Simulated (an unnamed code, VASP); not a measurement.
# FeO in VASP and in the unnamed code

INCAR

```
SYSTEM = FeO
AGGAC    = 1.0          
AGGAX    = 1.0          
ALDAC    = 0.0          
ALDAX    = 1.0          
ALGO     = Normal         ! electronic algorithm
EDIFF    = 1E-6           ! SCF threshold, eV
EDIFFG   = -0.01          ! ionic threshold
ENCUT    = 600            ! plane-wave cutoff, eV
GGA      = B5             ! functional
IBRION   = 2              ! ionic algorithm
ISIF     = 3              ! what is computed and relaxed
ISMEAR   = -1             ! smearing method
ISPIN    = 2              ! spin polarisation
LASPH    = .TRUE.         ! aspherical terms in the spheres
LCHARG   = .FALSE.        ! write CHGCAR
LMAXMIX  = 4              ! l up to which the mixer works
LORBIT   = 11             ! projections on sites
LREAL    = .FALSE.        ! projectors in reciprocal space
LWAVE    = .FALSE.        ! write WAVECAR
MAGMOM   = 3 0            ! initial moments
NELM     = 150            ! most SCF steps
NSW      = 80             ! ionic steps
PREC     = Accurate       ! precision mode
SIGMA    = 0.05           ! smearing width, eV
```

KPOINTS

```
k-points
0
G
  11 11 11
  0 0 0
```

The input POSCAR:

```
FeO
1.0
    0.0000000000      2.1554000000      2.1554000000
    2.1554000000      0.0000000000      2.1554000000
    2.1554000000      2.1554000000      0.0000000000
Fe O
1 1
Direct
    0.0000000000      0.0000000000      0.0000000000
    0.5000000000      0.5000000000      0.5000000000
```

File input.yaml:

```yaml
crystal:
  lattice:
    - [0.0, 2.1554, 2.1554]
    - [2.1554, 0.0, 2.1554]
    - [2.1554, 2.1554, 0.0]
  atoms:
    - { symbol: Fe, position: [0.0, 0.0, 0.0], spin: 3.0 }
    - { symbol: O, position: [0.5, 0.5, 0.5] }
kpoints:
  mp_grid: { grid: [11, 11, 11] }
scf:
  occupations: { method: fermi_dirac, width: 0.05 }
hamiltonian:
  xc: blyp
  pseudopotentials: { kind: all_electron, lapw: { basis_error: 0.001 } }
magnetization:
  spin_polarized: true
output:
  forces: true
  stress: true
relax:
  f_tol: 0.01
  max_steps: 60
  cell: {}
```

Alike in both runs: task relaxation of cell and atoms; functional BLYP; k mesh 11 × 11 × 11; occupations fermi-dirac, width 0.05 eV; collinear spin.

|  | VASP | unnamed code |
| --- | --- | --- |
| version | VASP 6.6.1 | unnamed code |
| potentials or method | VASP PAW PBE potentials, release 64 (Fe, O), cutoff 600 eV | all-electron LAPW, scalar-relativistic |

The unnamed code gave:

* net moment per atom (μB): 2.00
* size of the moment on the site where the two differ most (μB): 0.33
* relaxed volume (Å³/atom): 10.39
* relaxed length of the cell vector where the two differ most (Å): 3.086

Task: Which values does VASP return?

Result: net moment per atom (μB): 2.00; size of the moment on the site where the two differ most (μB): 0.32; relaxed volume (Å³/atom): 10.40; relaxed length of the cell vector where the two differ most (Å): 3.087.

VASP's potentials were made for PBE, not for BLYP. Site moments also hang on the region over which each program counts them. The unnamed code ran all-electron here, and VASP with PAW potentials.

How long it took:

- unnamed code: 28 s of wall time on 2 threads of an Arm Neoverse V2, started by `dft run input.yaml --threads 2 --pin off --max-ram 6144MiB --backend cpu --events-out ev --progress --plain --runs-dir out`.

Each time is that of a single run on a host shared with other jobs, which can slow it. The unnamed code's time covers its whole relaxation, of 5 steps. The unnamed code was a development build.
